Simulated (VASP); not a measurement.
# SrTiO3 (Pm-3m) in VASP: single point with HSE06

Aim: the single point of SrTiO3 with HSE06.

All numbers are computed with VASP 6.6.1; they aren't measurements. Logs are shortened: lines on timing, memory, paths and dates and some standing lists are left out, and cuts for length are marked.

## (1) The cell of the first run

It takes space group Pm-3m (No. 221, cubic). The conventional cell has a = 3.891 Å, b = 3.891 Å, c = 3.891 Å, α = 90.00°, β = 90.00°, γ = 90.00°. Sr (site symmetry m-3m) has 12 O at 2.75 Å and 8 Ti at 3.37 Å within 3.6 Å. Within 2.6 Å of Ti (site symmetry m-3m) lie 6 O at 1.95 Å. O (site symmetry 4/mmm) has 2 Ti at 1.95 Å within 2.6 Å.

## (2) Single point, HSE06

The input, POSCAR:

```
SrTiO3
1.0
    7.7818390000      0.0000000000      0.0000000000
    0.0000000000      7.7818390000      0.0000000000
    0.0000000000      0.0000000000      7.7818390000
Sr Ti O
8 8 24
Direct
    0.0000000000      0.0000000000      0.0000000000
    0.0000000000      0.0000000000      0.5000000000
    0.0000000000      0.5000000000      0.0000000000
    0.0000000000      0.5000000000      0.5000000000
    0.5000000000      0.0000000000      0.0000000000
    0.5000000000      0.0000000000      0.5000000000
    0.5000000000      0.5000000000      0.0000000000
    0.5000000000      0.5000000000      0.5000000000
    0.2500000000      0.2500000000      0.2500000000
    0.2500000000      0.2500000000      0.7500000000
    0.2500000000      0.7500000000      0.2500000000
    0.2500000000      0.7500000000      0.7500000000
    0.7500000000      0.2500000000      0.2500000000
    0.7500000000      0.2500000000      0.7500000000
    0.7500000000      0.7500000000      0.2500000000
    0.7500000000      0.7500000000      0.7500000000
    0.2500000000      0.2500000000      0.0000000000
    0.2500000000      0.2500000000      0.5000000000
    0.2500000000      0.7500000000      0.0000000000
    0.2500000000      0.7500000000      0.5000000000
    0.7500000000      0.2500000000      0.0000000000
    0.7500000000      0.2500000000      0.5000000000
    0.7500000000      0.7500000000      0.0000000000
    0.7500000000      0.7500000000      0.5000000000
    0.0000000000      0.2500000000      0.2500000000
    0.0000000000      0.2500000000      0.7500000000
    0.0000000000      0.7500000000      0.2500000000
    0.0000000000      0.7500000000      0.7500000000
    0.5000000000      0.2500000000      0.2500000000
    0.5000000000      0.2500000000      0.7500000000
    0.5000000000      0.7500000000      0.2500000000
    0.5000000000      0.7500000000      0.7500000000
    0.2500000000      0.0000000000      0.2500000000
    0.2500000000      0.0000000000      0.7500000000
    0.2500000000      0.5000000000      0.2500000000
    0.2500000000      0.5000000000      0.7500000000
    0.7500000000      0.0000000000      0.2500000000
    0.7500000000      0.0000000000      0.7500000000
    0.7500000000      0.5000000000      0.2500000000
    0.7500000000      0.5000000000      0.7500000000
```

The input, INCAR.step1:

```
SYSTEM = SrTiO3
ALGO = Normal ; EDIFF = 1E-5
ENCUT = 520 ; GGA = PE
GGA_COMPAT = .FALSE. ; ISIF = 2
ISMEAR = -1 ; LASPH = .TRUE.
LCHARG = .FALSE. ; LREAL = Auto
LWAVE = .TRUE. ; NBANDS = 186
NELM = 120 ; PREC = Accurate
SIGMA = 0.05
```

The input, INCAR.step2:

```
SYSTEM = SrTiO3
ALGO = Normal ; EDIFF = 1E-6
ENCUT = 520 ; GGA = PE
GGA_COMPAT = .FALSE. ; HFSCREEN = 0.2079
ISIF = 2 ; ISMEAR = -1
ISTART = 1 ; LASPH = .TRUE.
LCHARG = .FALSE. ; LHFCALC = .TRUE.
LREAL = Auto ; LWAVE = .FALSE.
NBANDS = 186 ; NELM = 120
PREC = Accurate ; PRECFOCK = Fast
SIGMA = 0.05
```

The input, KPOINTS:

```
k-points
0
G
  1 1 1
  0 0 0
```

Potentials or basis: VASP PAW PBE potentials, release 64 (Sr_sv, Ti_sv, O).

Run with:

```console
> cat potpaw_PBE.64/Sr_sv/POTCAR potpaw_PBE.64/Ti_sv/POTCAR potpaw_PBE.64/O/POTCAR > POTCAR
> cp INCAR.step1 INCAR
> mpirun -np 1 vasp_gam > vasp.out
> cp INCAR.step2 INCAR
> mpirun -np 1 vasp_gam > vasp.out
```

OUTCAR:

```text
SYSTEM = SrTiO3
   EDIFF = 1E-6
   ENCUT = 520
   GGA = PE
   HFSCREEN = 0.2079
   ISIF = 2
   ISMEAR = -1
   ISTART = 1
   LASPH = .TRUE.
   LHFCALC = .TRUE.
   LREAL = Auto
   NELM = 120
   PREC = Accurate
   PRECFOCK = Fast

 ion  position               nearest neighbor table
   1  0.000  0.000  0.000-  17 2.75  19 2.75  21 2.75  23 2.75  25 2.75  26 2.75  27 2.75  28 2.75
                            33 2.75  34 2.75  37 2.75  38 2.75  13 3.37  14 3.37  15 3.37  16 3.37
   2  0.000  0.000  0.500-  18 2.75  20 2.75  22 2.75  24 2.75  25 2.75  26 2.75  27 2.75  28 2.75
                            33 2.75  34 2.75  37 2.75  38 2.75  13 3.37  14 3.37  15 3.37  16 3.37
   3  0.000  0.500  0.000-  17 2.75  19 2.75  21 2.75  23 2.75  25 2.75  26 2.75  27 2.75  28 2.75
                            35 2.75  36 2.75  39 2.75  40 2.75  13 3.37  14 3.37  15 3.37  16 3.37
   4  0.000  0.500  0.500-  18 2.75  20 2.75  22 2.75  24 2.75  25 2.75  26 2.75  27 2.75  28 2.75
                            35 2.75  36 2.75  39 2.75  40 2.75  13 3.37  14 3.37  15 3.37  16 3.37
   5  0.500  0.000  0.000-  17 2.75  19 2.75  21 2.75  23 2.75  29 2.75  30 2.75  31 2.75  32 2.75
                            33 2.75  34 2.75  37 2.75  38 2.75  13 3.37  14 3.37  15 3.37  16 3.37
   6  0.500  0.000  0.500-  18 2.75  20 2.75  22 2.75  24 2.75  29 2.75  30 2.75  31 2.75  32 2.75
                            33 2.75  34 2.75  37 2.75  38 2.75  13 3.37  14 3.37  15 3.37  16 3.37
   7  0.500  0.500  0.000-  17 2.75  19 2.75  21 2.75  23 2.75  29 2.75  30 2.75  31 2.75  32 2.75
                            35 2.75  36 2.75  39 2.75  40 2.75  13 3.37  14 3.37  15 3.37  16 3.37
   8  0.500  0.500  0.500-  18 2.75  20 2.75  22 2.75  24 2.75  29 2.75  30 2.75  31 2.75  32 2.75
                            35 2.75  36 2.75  39 2.75  40 2.75  13 3.37  14 3.37  15 3.37  16 3.37
   9  0.250  0.250  0.250-  17 1.95  18 1.95  25 1.95  29 1.95  33 1.95  35 1.95   7 3.37   8 3.37
[... 45 lines left out ...]
 A1 = (   7.7818390000,   0.0000000000,   0.0000000000)
 A2 = (   0.0000000000,   7.7818390000,   0.0000000000)
 A3 = (   0.0000000000,   0.0000000000,   7.7818390000)

Analysis of symmetry for initial positions (statically):
=====================================================================
 Subroutine PRICEL returns following result:

  LATTYP: Found a simple cubic cell.
 ALAT       =     3.8909195000

  Lattice vectors:

 A1 = (   3.8909195000,   0.0000000000,   0.0000000000)
 A2 = (   0.0000000000,   3.8909195000,   0.0000000000)
 A3 = (   0.0000000000,   0.0000000000,   3.8909195000)

   8 primitive cells build up your supercell.

 Routine SETGRP: Setting up the symmetry group for a
 simple cubic supercell.

 Subroutine GETGRP returns: Found 48 space group operations
 (whereof 48 operations were pure point group operations)
 out of a pool of 48 trial point group operations.

The static configuration has the point symmetry O_h .

Analysis of symmetry for dynamics (positions and initial velocities):
=====================================================================
 Subroutine PRICEL returns following result:

  LATTYP: Found a simple cubic cell.
 ALAT       =     3.8909195000

  Lattice vectors:

 A1 = (   3.8909195000,   0.0000000000,   0.0000000000)
 A2 = (   0.0000000000,   3.8909195000,   0.0000000000)
 A3 = (   0.0000000000,   0.0000000000,   3.8909195000)

   8 primitive cells build up your supercell.

 Routine SETGRP: Setting up the symmetry group for a
 simple cubic supercell.

 Subroutine GETGRP returns: Found 48 space group operations
 (whereof 48 operations were pure point group operations)
 out of a pool of 48 trial point group operations.

The dynamic configuration has the point symmetry O_h .

 Subroutine INISYM returns: Found 48 space group operations
 (whereof 48 operations are pure point group operations),
 and found     8 'primitive' translations

----------------------------------------------------------------------------------------

                                     Primitive cell

  volume of cell :      58.9056

  direct lattice vectors                    reciprocal lattice vectors
     3.890919500  0.000000000  0.000000000     0.257008658  0.000000000  0.000000000
     0.000000000  3.890919500  0.000000000     0.000000000  0.257008658  0.000000000
     0.000000000  0.000000000  3.890919500     0.000000000  0.000000000  0.257008658

  length of vectors
     3.890919500  3.890919500  3.890919500     0.257008658  0.257008658  0.257008658

  position of ions in fractional coordinates (direct lattice)
     0.000000000  0.000000000  0.000000000
     0.500000000  0.500000000  0.500000000
     0.500000000  0.500000000  0.000000000
     0.000000000  0.500000000  0.500000000
     0.500000000  0.000000000  0.500000000

  ion indices of the primitive-cell ions
   primitive index   ion index
                 1           1
                 2           9
                 3          17
                 4          25
                 5          33

----------------------------------------------------------------------------------------

 KPOINTS: k-points

Automatic generation of k-mesh.
 Grid dimensions read from file:
 generate k-points for:    1    1    1

 Generating k-lattice:

  Cartesian coordinates                     Fractional coordinates (reciprocal lattice)
     0.128504329  0.000000000  0.000000000     1.000000000  0.000000000  0.000000000
     0.000000000  0.128504329  0.000000000     0.000000000  1.000000000  0.000000000
     0.000000000  0.000000000  0.128504329     0.000000000  0.000000000  1.000000000

  Length of vectors
     0.128504329  0.128504329  0.128504329

  Shift w.r.t. Gamma in fractional coordinates (k-lattice)
     0.000000000  0.000000000  0.000000000

 Subroutine IBZKPT returns following result:
 ===========================================

 Found      1 irreducible k-points:

 Following reciprocal coordinates:
            Coordinates               Weight
  0.000000  0.000000  0.000000      1.000000
   k-points           NKPTS =      1   k-points in BZ     NKDIM =      1   number of bands    NBANDS=    186
   number of dos      NEDOS =    301   number of ions     NIONS =     40
   total plane-waves  NPLWV = 216000
   dimension x,y,z NGX =    60 NGY =   60 NGZ =   60
   dimension x,y,z NGXF=   120 NGYF=  120 NGZF=  120
   ions per type =               8   8  24
   NGX,Y,Z   is equivalent  to a cutoff of  12.82, 12.82, 12.82 a.u.
   NGXF,Y,Z  is equivalent  to a cutoff of  25.64, 25.64, 25.64 a.u.
 SYSTEM =  SrTiO3
   PREC   = accura    normal or accurate (medium, high low for compatibility)
   ISTART =      1    job   : 0-new  1-cont  2-samecut
   ICHARG =      0    charge: 1-file 2-atom 10-const
   ISPIN  =      1    spin polarized calculation?
   LNONCOLLINEAR =      F non collinear calculations
   LSORBIT =      F    spin-orbit coupling
   LASPH  =      T    aspherical Exc in radial PAW
   ENCUT  =  520.0 eV  38.22 Ry    6.18 a.u.  14.47 14.47 14.47*2*pi/ulx,y,z
   NELM   =    120;   NELMIN=  2; NELMDL=  0     # of ELM steps
   EDIFF  = 0.1E-05   stopping-criterion for ELM
   LREAL  =      T    real-space projection
   EDIFFG = 0.1E-04   stopping-criterion for IOM
   NSW    =      0    number of steps for IOM
   IBRION =     -1    ionic relax: 0-MD 1-quasi-New 2-CG
   NFREE  =      0    steps in history (QN), initial steepest desc. (CG)
   ISIF   =      2    stress and relaxation
   ISYM   =      3    0-nonsym 1-usesym 2-fastsym
   POTIM  = 0.5000    time-step for ionic-motion
   TEBEG  =    0.0;   TEEND  =   0.0 temperature during run
   PSTRESS=    0.0 pullay stress
   NELECT =     320.0000    total number of electrons
   NUPDOWN=      -1.0000    fix difference up-down
   EMIN   =  10.00;   EMAX   =-10.00  energy-range for DOS
   EFERMI =   0.00;   METHOD = LEGACY
   ISMEAR =    -1;   SIGMA  =   0.05  broadening in eV -4-tet -1-fermi 0-gaus
   EFERMI_NEDOS =   21; number of points for ismear=-14 and -15
   IALGO  =     38    algorithm
   IMIX   =      1    mixing-type and parameters
     AMIX     =   0.40;   BMIX     =  1.00
     AMIX_MAG =   1.60;   BMIX_MAG =  1.00
  volume/ion in A,a.u.               =      11.78        79.50
  Fermi-wavevector in a.u.,A,eV,Ry     =   1.438940  2.719202 28.171507  2.070547
  Thomas-Fermi vector in A             =   2.557851
   LORBIT       =      0    0 simple, 1 ext, 2 COOP (PROOUT), +10 PAW based schemes
   GGA     = PE    functional components
   LHFCALC =     T    Hartree Fock is set to
   PRECFOCK=fast      Normal, Fast or Accurate (Low or Medium for compatibility)
   ENCUT4O =  -1.0   cutoff for four orbital integrals eV
   NKREDX  =     1    reduce k-point grid by
   NKREDY  =     1    reduce k-point grid by
   NKREDZ  =     1    reduce k-point grid by
   AEXX    =    0.2500 exact exchange contribution
   HFSCREEN=    0.2079 screening length (either q_TF or 0.3 A-1)
   HFSCREENC=   0.2079 screening length for correlation (either q_TF or 0.3 A-1)
   ENCUTFOCK=  -1.0 apply spherical cutoff to Coloumb kernel
   IVDW    =     0    specifies the selected vdW correction
   LEPSILON=     F    determine dielectric tensor
   LRPA    =     F    only Hartree local field effects (RPA)
 non-spin polarized calculation
  energy-cutoff  :      520.00
  volume of cell :      471.24
 maximum number of plane-waves:      6399
 NGX is ok and might be reduce to    60
  NGX = 30; NGY = 30; NGZ = 30

 number of electron     320.0000104 magnetization

 Free energy of the ion-electron system (eV)
  ---------------------------------------------------
  ext. energy  EPLUGINS =         0.00000000
  ---------------------------------------------------
  free energy    TOTEN  =      -384.35064007 eV

  energy without entropy =     -384.35064007  energy(sigma->0) =     -384.35064007

 E-fermi :   4.7637     XC(G=0):  -9.3009

 val. band max:        3.3284007080   @ k =   0.0000   0.0000   0.0000
 cond. band min:       6.3301832474   @ k =   0.0000   0.0000   0.0000
 fundamental gap:      3.0017825395
 Fermi energy:         4.7636552883

 k-point     1 :       0.0000    0.0000    0.0000
  band No.  band energies     occupation
      1     -57.9275      2.00000
      2     -57.9261      2.00000
      3     -57.9261      2.00000
      4     -57.9261      2.00000
      5     -57.9246      2.00000
      6     -57.9246      2.00000
[... 164 lines left out ...]
    171       8.4793      0.00000
    172       8.4793      0.00000
 [bands above 172 left out]

------------------------ aborting loop because EDIFF is reached ----------------------------------------

  FORCE on cell =-STRESS in cart. coord.  units (eV):
  Direction    XX          YY          ZZ          XY          YZ          ZX
  --------------------------------------------------------------------------------------
  -------------------------------------------------------------------------------------
  Total        8.9169149      8.9169149      8.9169149      0.0000000      0.0000000     -0.0000000
  in kB       30.3164596     30.3164596     30.3164596      0.0000000      0.0000000     -0.0000000
  external PRESSURE =      30.3164596 kB  Pullay stress =       0.0000000 kB

 VOLUME and BASIS-vectors are now :
 -----------------------------------------------------------------------------
  energy-cutoff  :      520.00
  volume of cell :      471.24
      direct lattice vectors                 reciprocal lattice vectors
     7.781839000  0.000000000  0.000000000     0.128504329  0.000000000  0.000000000
     0.000000000  7.781839000  0.000000000     0.000000000  0.128504329  0.000000000
     0.000000000  0.000000000  7.781839000     0.000000000  0.000000000  0.128504329

 POSITION                                       TOTAL-FORCE (eV/Angst)
 -----------------------------------------------------------------------------------
      0.00000      0.00000      0.00000         0.000000      0.000000      0.000000
      0.00000      0.00000      3.89092        -0.000000      0.000000      0.000000
      0.00000      3.89092      0.00000        -0.000000      0.000000      0.000000
      0.00000      3.89092      3.89092        -0.000000      0.000000      0.000000
      3.89092      0.00000      0.00000        -0.000000      0.000000      0.000000
      3.89092      0.00000      3.89092        -0.000000      0.000000      0.000000
[... 32 lines left out ...]
      5.83638      3.89092      1.94546         0.000000      0.000000      0.000000
      5.83638      3.89092      5.83638         0.000000      0.000000      0.000000
 -----------------------------------------------------------------------------------
    total drift:                               -0.000013     -0.000053      0.000016

  FREE ENERGIE OF THE ION-ELECTRON SYSTEM (eV)
  ---------------------------------------------------
  free  energy   TOTEN  =      -384.3506400670 eV

  energy  without entropy=     -384.3506400670  energy(sigma->0) =     -384.35064007
```

Run time: 28 min. Hardware: 1 thread of Intel Xeon 8259CL, shared host; peak memory 0.64 GiB.

Results:

```
Free energy            : -384.3506 eV
Pressure               : 3.0 GPa
Band gap on the k mesh : 3.00 eV
```

Caveat: the k points lie up to 0.81 Å⁻¹ apart; the PAW data sets were made with another functional, which shifts forces and pressure a little; an odd mesh through Γ misses points on the zone boundary, where band edges can lie.
